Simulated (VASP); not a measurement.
**HC20: single point with LDA**

HC20, a slab with vacuum:

```xyz
42
Lattice="7.2016 0.0000 0.0000 -3.3194 7.7908 0.0000 0.0000 0.0000 22.7917" Properties=species:S:1:pos:R:3 pbc="T T T"
C     1.2478    1.2988    4.0000
C    -0.4119    5.1941    4.0000
C     4.8486    1.2988    4.0000
C     3.1889    5.1941    4.0000
C     0.6932    2.5966    4.0000
C    -0.9665    6.4920    4.0000
C     4.2940    2.5966    4.0000
C     2.6343    6.4920    4.0000
C     0.4180    3.2465    5.2223
C    -1.2417    7.1418    5.2223
C     4.0188    3.2465    5.2223
C     2.3591    7.1418    5.2223
C     1.5231    0.6489    5.2223
C    -0.1366    4.5443    5.2223
C     5.1239    0.6489    5.2223
C     3.4642    4.5443    5.2223
C     1.2442    1.3061    6.4438
C    -0.4155    5.2015    6.4438
C     4.8450    1.3061    6.4438
C     3.1853    5.2015    6.4438
C     0.6969    2.5893    6.4438
C    -0.9628    6.4846    6.4438
C     4.2976    2.5893    6.4438
C     2.6379    6.4846    6.4438
C     0.4122    3.2592    7.6703
C    -1.2475    7.1546    7.6703
C     4.0130    3.2592    7.6703
C     2.3533    7.1546    7.6703
C     1.5289    0.6362    7.6703
C    -0.1308    4.5316    7.6703
C     5.1296    0.6362    7.6703
C     3.4699    4.5316    7.6703
C     1.2137    1.3803    8.7917
C    -0.4460    5.2757    8.7917
C     4.8144    1.3803    8.7917
C     3.1547    5.2757    8.7917
C     0.7274    2.5151    8.7917
C    -0.9323    6.4105    8.7917
C     4.3282    2.5151    8.7917
C     2.6685    6.4105    8.7917
H     6.4909    1.6646    9.2417
H     5.7662    3.3656    9.2417
```

```
Program                : VASP 6.6.1
Task                   : single point
Functional             : LDA
Potentials or basis    : VASP PAW LDA potentials, release 64 (C, H)
Cutoff                 : 520 eV
k mesh                 : 4 × 4 × 1
Occupations            : gaussian, width 0.05 eV
Spin                   : no spin polarisation
Dipole correction      : yes
Further INCAR settings : LREAL = Auto; ALGO = Normal; EDIFF = 1e-06; NBANDS = 108
```

```yaml
Largest_force: 7.221 eV/Å
Band_gap_on_the_k_mesh: 0.03 eV (least direct gap 0.08 eV)
```

Forces in eV/Å, atoms in the order of the input:
```
C   -2.729  6.548  1.047
C   -2.757  6.427  1.044
C   -2.715  6.448  1.120
C   -2.717  6.586  1.176
C    2.737 -6.484  1.099
C    2.689 -6.464  1.112
C    2.745 -6.394  1.078
C    2.725 -6.576  1.216
C   -0.211  0.495 -1.257
C   -0.123  0.451 -1.150
C   -0.191  0.342 -1.180
C   -0.139  0.368 -1.211
C    0.169 -0.411 -1.073
C    0.241 -0.441 -1.079
C    0.118 -0.322 -1.121
C    0.113 -0.399 -1.181
C   -0.048 -0.029 -0.153
C    0.088 -0.133 -0.066
C    0.120 -0.351 -0.282
C    0.023 -0.006 -0.095
C    0.040  0.167  0.083
C   -0.042  0.063 -0.044
C   -0.231  0.277 -0.107
C    0.029  0.038 -0.075
C    0.190  0.652 -1.056
C    0.117  0.092 -0.013
C   -0.711 -0.216 -1.194
C   -0.031  0.192  0.033
C    0.082 -0.317 -0.088
C    0.155 -0.084 -0.442
C   -0.927 -0.191 -0.972
C    0.123 -0.318  0.026
C    0.900 -1.884  0.030
C   -0.104 -1.138  0.472
C    4.668 -4.220  1.152
C    0.029 -0.069  0.211
C   -2.427  1.096  1.188
C   -0.344  0.689  0.289
C    1.170  5.904  1.275
C   -0.038  0.094  0.195
H   -0.928 -0.438 -0.242
H   -1.858 -0.046  0.233
```

Levels at points of the mesh, in eV from the valence-band top:
| k point | band 78 | band 79 | band 80 | band 81 | band 82 | band 83 | band 84 | band 85 |
| --- | --- | --- | --- | --- | --- | --- | --- | --- |
| (0.00, 0.00, 0.00) | -0.88 | -0.47 | -0.41 | -0.08 | 0.03 | 0.40 | 0.55 | 0.71 |
| (0.50, 0.00, 0.00) | -0.95 | -0.50 | -0.25 | -0.04 | 0.04 | 0.28 | 0.57 | 0.94 |
| (0.00, 0.50, 0.00) | -1.09 | -1.07 | -1.06 | 0.00 | 0.37 | 0.64 | 0.67 | 0.91 |
| (0.50, 0.50, 0.00) | -1.16 | -0.81 | -0.80 | -0.12 | 0.33 | 0.65 | 0.68 | 0.86 |

Wall time 3.2 min on 1 × NVIDIA H100 80GB with 1 thread of AMD EPYC 7R13 Processor (Zen 3), on a shared host, peak memory 2.3 GiB.
